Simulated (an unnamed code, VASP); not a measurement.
**Two plane-wave programs on Rb4O**

File INCAR:

```
SYSTEM = Rb4O
PREC = Accurate
ENCUT = 600
EDIFF = 1E-7
ISMEAR = 0
SIGMA = 0.1
LREAL = .False.
LASPH = .True.
NELM = 80
ALGO = Normal
ISIF = 3
LWAVE = .False.
LCHARG = .False.
GGA = PE
IBRION = 2
NSW = 100
EDIFFG = -0.01
```

File KPOINTS:

```
Automatic mesh
0
Gamma
  8 8 8
  0 0 0
```

File POSCAR:

```
Rb4O
1.0
   -3.8008166002      3.8008166002      3.8008166002
    3.8008166002     -3.8008166002      3.8008166002
    3.8008166002      3.8008166002     -3.8008166002
Rb O
4 1
Direct
    0.0000000000      0.0000000000      0.5000000000
    0.5000000000      0.0000000000      0.0000000000
    0.0000000000      0.5000000000      0.0000000000
    0.5000000000      0.5000000000      0.5000000000
    0.0000000000      0.0000000000      0.0000000000
```

Input for the unnamed code:

```yaml
crystal:
  lattice:
    - [-3.8008166002, 3.8008166002, 3.8008166002]
    - [3.8008166002, -3.8008166002, 3.8008166002]
    - [3.8008166002, 3.8008166002, -3.8008166002]
  atoms:
    - { symbol: Rb, position: [0.0, 0.0, 0.5] }
    - { symbol: Rb, position: [0.5, 0.0, 0.0] }
    - { symbol: Rb, position: [0.0, 0.5, 0.0] }
    - { symbol: Rb, position: [0.5, 0.5, 0.5] }
    - { symbol: O, position: [0.0, 0.0, 0.0] }
basis:
  ecutwfc: 420
kpoints:
  mp_grid: { grid: [8, 8, 8] }
hamiltonian:
  xc: pbe
scf:
  occupations: { method: gaussian, width: 0.1 }
output:
  forces: true
  stress: true
  eigenvalues: true
  write_density: true
  write_potential: true
  elf: true
  volumetric_format: npy
relax:
  adjacent_minimum: "off"
  f_tol: 0.01
  max_steps: 80
  cell: { stress_tol: 0.05 }
```

Change from the starting cell: species swapped into the Hg4Pt type (Im-3m, No. 229).

Alike in both runs: task relaxation of cell and atoms; functional PBE; k mesh 8 × 8 × 8; occupations gaussian, width 0.1 eV; no spin polarisation.

|  | VASP | unnamed code |
| --- | --- | --- |
| version | VASP 6.6.1 | unnamed code |
| potentials or method | VASP PAW PBE potentials, release 64 (Rb_sv, O) | scalar-relativistic, plane waves, PAW |
| plane-wave cutoff (eV) | 600 | 420 |
| valence electrons in the cell | 42 | 42 |

|  | VASP | unnamed code | unnamed code less VASP |
| --- | --- | --- | --- |
| gap on the k mesh at the Fermi level, each at its own relaxed structure (eV) | none | none | - |
| relaxed volume (Å³/atom) | 43.93 | 43.93 | 0.000 |
| relaxed length of the cell vector where the two differ most in proportion (Å) | 6.583 | 6.583 | 0.0000 |

A gap of «none» marks a metal or a gap that the smearing closes.

Noted on VASP's run: the relaxation stopped at its first step, so nothing moved.

Time and hardware:

|  | unnamed code | VASP |
| --- | --- | --- |
| wall time | 40 s | not given |
| run on | 1 thread | 1 core |
| processor | Arm Neoverse N1 | Intel Xeon 6975P-C (Granite Rapids) |
| launch command | `dft run input.yaml --threads 1 --pin off --max-ram 2560MiB --backend cpu --events-out ev --progress --plain --runs-dir out` | `mpirun -np 1 vasp_std > vasp.out` |

Each time is that of a single run on a host shared with other jobs, which can slow it. The unnamed code's time covers its whole relaxation, of 2 steps. The unnamed code was a development build.
